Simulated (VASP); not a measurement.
# CsBr (Pm-3m) in VASP: settings compared, part 2 of 2

VASP 6.6.1. The steps go on from the part before.

### Step 4. Single point, PBEsol

Contents of INCAR:

```
  PREC = Accurate
  ENCUT = 500
  EDIFF = 1E-6
  ISMEAR = -1
  SIGMA = 0.05
  LREAL = False
  LASPH = True
  NELM = 120
  ALGO = Normal
  ISIF = 2
  LWAVE = False
  LCHARG = False
  GGA = PS
  NBANDS = 15
  GGA_COMPAT = False
```

Contents of KPOINTS:

```
regular mesh
0
Gamma
  6 6 6
```

Contents of POSCAR:

```
CsBr
1.0
    4.2373194383      0.0000000000      0.0000000000
    0.0000000000      4.2373194383      0.0000000000
    0.0000000000      0.0000000000      4.2373194383
Cs Br
1 1
Direct
    0.0000000000      0.0000000000      0.0000000000
    0.5000000000      0.5000000000      0.5000000000
```

Potentials or basis: VASP PAW PBE potentials, release 64 (Cs_sv, Br).

Started as:

```console
$ cat potpaw_PBE.64/Cs_sv/POTCAR potpaw_PBE.64/Br/POTCAR > POTCAR
$ mpirun -np 1 vasp_std > vasp.out
```

OUTCAR:

```text
PREC = Accurate
   ENCUT = 500
   EDIFF = 1E-6
   ISMEAR = -1
   LREAL = False
   LASPH = True
   NELM = 120
   ISIF = 2
   GGA = PS

 ion  position               nearest neighbor table
   1  0.000  0.000  0.000-
   2  0.500  0.500  0.500-

  LATTYP: Found a simple cubic cell.
 ALAT       =     4.2373194383

  Lattice vectors:

 A1 = (   4.2373194383,   0.0000000000,   0.0000000000)
 A2 = (   0.0000000000,   4.2373194383,   0.0000000000)
 A3 = (   0.0000000000,   0.0000000000,   4.2373194383)

Analysis of symmetry for initial positions (statically):
=====================================================================
 Subroutine PRICEL returns:
 Original cell was already a primitive cell.

 Routine SETGRP: Setting up the symmetry group for a
 simple cubic supercell.

 Subroutine GETGRP returns: Found 48 space group operations
 (whereof 48 operations were pure point group operations)
 out of a pool of 48 trial point group operations.

The static configuration has the point symmetry O_h .
[... 164 lines left out ...]
  band No.  band energies     occupation
      1     -19.9451      2.00000
      2     -12.6654      2.00000
      3      -6.5054      2.00000
      4      -6.5054      2.00000
      5      -6.5054      2.00000
      6      -0.2285      2.00000
      7      -0.2285      2.00000
      8      -0.2285      2.00000
      9       4.2213      0.00000
     10       4.5189      0.00000
     11       4.5189      0.00000
     12       8.9741      0.00000
     13       8.9741      0.00000
     14       8.9741      0.00000
[... 329 lines left out ...]
      2     -12.4667      2.00000
      3      -6.9555      2.00000
      4      -6.9555      2.00000
      5      -6.9555      2.00000
      6      -1.5373      2.00000
      7      -1.5373      2.00000
      8      -1.5373      2.00000
      9       8.1925      0.00000
     10       8.1925      0.00000
     11       8.1925      0.00000
     12       8.9729      0.00000
     13       8.9729      0.00000
     14       8.9729      0.00000
     15      11.3994      0.00000

------------------------ aborting loop because EDIFF is reached ----------------------------------------

  FORCE on cell =-STRESS in cart. coord.  units (eV):
  Direction    XX          YY          ZZ          XY          YZ          ZX
  --------------------------------------------------------------------------------------
  -------------------------------------------------------------------------------------
  Total        0.0547544      0.0547544      0.0547544      0.0000000      0.0000000     -0.0000000
  in kB        1.1530718      1.1530718      1.1530718      0.0000000      0.0000000     -0.0000000
  external PRESSURE =       1.1530718 kB  Pullay stress =       0.0000000 kB

 VOLUME and BASIS-vectors are now :
 -----------------------------------------------------------------------------
  energy-cutoff  :      500.00
  volume of cell :       76.08
      direct lattice vectors                 reciprocal lattice vectors
     4.237319438  0.000000000  0.000000000     0.235998257  0.000000000  0.000000000
     0.000000000  4.237319438  0.000000000     0.000000000  0.235998257  0.000000000
     0.000000000  0.000000000  4.237319438     0.000000000  0.000000000  0.235998257

 POSITION                                       TOTAL-FORCE (eV/Angst)
 -----------------------------------------------------------------------------------
      0.00000      0.00000      0.00000         0.000000      0.000000      0.000000
      2.11866      2.11866      2.11866         0.000000      0.000000      0.000000
 -----------------------------------------------------------------------------------
    total drift:                                0.000000      0.000000     -0.000000

  FREE ENERGIE OF THE ION-ELECTRON SYSTEM (eV)
  ---------------------------------------------------
  free  energy   TOTEN  =        -6.3469967805 eV

  energy  without entropy=       -6.3469967805  energy(sigma->0) =       -6.34699678
```

stdout:

```text
POSCAR found type information on POSCAR CsBr
 POSCAR found :  2 types and       2 ions
 scaLAPACK will be used
 -----------------------------------------------------------------------------
|                                                                             |
|                                                                             |
|     You enforced a specific xc type in the INCAR file but a different       |
|     I HOPE YOU KNOW WHAT YOU ARE DOING!                                     |
|                                                                             |
 -----------------------------------------------------------------------------

 LDA part: xc-table for (Slater+PW92), standard interpolation
 POSCAR, INCAR and KPOINTS ok, starting setup
 FFT: planning ... GRIDC
 FFT: planning ... GRID_SOFT
 FFT: planning ... GRID
 WAVECAR not read
 entering main loop
```

Wall time 21 s (1 thread of Intel Xeon Platinum 8259CL at 2.50GHz (Skylake/Cascade Lake), shared host); peak memory 0.18 GiB.

Results:

* Free energy: -6.3470 eV
* Pressure: 0.1 GPa
* Band gap on the k mesh: 4.45 eV

Levels at points of the mesh, in eV from the valence-band top:
```tsv
k point	band 6	band 7	band 8	band 9	band 10	band 11
(0.00, 0.00, 0.00)	0.00	0.00	0.00	4.45	4.75	4.75
(0.50, 0.00, 0.00)	-1.45	-0.25	-0.25	5.83	7.37	7.79
(0.50, 0.50, 0.00)	-0.60	-0.60	-0.02	5.15	5.39	7.18
(0.50, 0.50, 0.50)	-1.31	-1.31	-1.31	8.42	8.42	8.42
```

Caveat: the PAW data sets were made with another functional, which shifts forces and pressure a little; spin-orbit coupling is left out, which moves the levels of the heavy elements. A k mesh can miss the band edges.

### Step 5. Single point, LDA (39.66 Å³/atom)

This run uses another cell than the first one, of 39.66 Å³/atom.

Contents of INCAR:

```
SYSTEM = CsBr
PREC = Accurate ; ENCUT = 500
EDIFF = 1E-6 ; ISMEAR = -1
SIGMA = 0.05 ; LREAL = .FALSE.
LASPH = .TRUE. ; NELM = 120
ALGO = Normal ; ISIF = 2
LWAVE = .FALSE. ; LCHARG = .FALSE.
GGA = CA ; NBANDS = 15
GGA_COMPAT = .FALSE.
```

Contents of KPOINTS:

```
Automatic mesh
0
G
  6 6 6
  0 0 0
```

Contents of POSCAR:

```
CsBr
1.0
    4.2965903236      0.0000000000      0.0000000000
    0.0000000000      4.2965903236      0.0000000000
    0.0000000000      0.0000000000      4.2965903236
Cs Br
1 1
Direct
    0.0000000000      0.0000000000      0.0000000000
    0.5000000000      0.5000000000      0.5000000000
```

Potentials or basis: VASP PAW LDA potentials, release 64 (Cs_sv, Br).

Started as:

```console
$ cat potpaw_LDA.64/Cs_sv/POTCAR potpaw_LDA.64/Br/POTCAR > POTCAR
$ mpirun -np 1 vasp_std > vasp.out
```

Wall time 21 s (1 thread of Intel Xeon Platinum 8259CL at 2.50GHz (Skylake/Cascade Lake), shared host); peak memory 0.16 GiB.

Results (log left out):

```
Free energy            : -6.7464 eV
Pressure               : -1.7 GPa
Band gap on the k mesh : 4.12 eV
```

Levels at points of the mesh, in eV from the valence-band top:
| k point | band 6 | band 7 | band 8 | band 9 | band 10 | band 11 |
| --- | --- | --- | --- | --- | --- | --- |
| (0.00, 0.00, 0.00) | 0.00 | 0.00 | 0.00 | 4.12 | 4.68 | 4.68 |
| (0.50, 0.00, 0.00) | -1.38 | -0.22 | -0.22 | 5.70 | 7.03 | 7.43 |
| (0.50, 0.50, 0.00) | -0.59 | -0.59 | 0.00 | 4.98 | 5.26 | 7.07 |
| (0.50, 0.50, 0.50) | -1.22 | -1.22 | -1.22 | 8.14 | 8.14 | 8.14 |

Caveat: spin-orbit coupling is left out, which moves the levels of the heavy elements.

### Step 6. Summary

| level | potentials or basis | cell | gap on the mesh (eV) | pressure (GPa) |
| --- | --- | --- | --- | --- |
| LDA | VASP PAW LDA potentials, release 64 (Cs_sv, Br) | a = 4.237 Å, 2 atoms | 4.27 | -1.2 |
| LDA | VASP PAW LDA potentials, release 64 (Cs_sv, Br) | a = 4.267 Å, 2 atoms | 4.19 | -1.5 |
| PBEsol | VASP PAW PBE potentials, release 64 (Cs_sv, Br) | a = 4.237 Å, 2 atoms | 4.45 | 0.1 |
| LDA | VASP PAW LDA potentials, release 64 (Cs_sv, Br) | a = 4.297 Å, 2 atoms | 4.12 | -1.7 |

Alike in all rows: task single point; no spin polarisation; k mesh 6 × 6 × 6; cutoff (eV) 500; smearing fermi-dirac 0.05 eV.

Caveats: spin-orbit coupling is left out, which moves the levels of the heavy elements; the PAW data sets were made with another functional, which shifts forces and pressure a little (at least some runs).

Absolute energies hang on the potentials; compare differences alone.
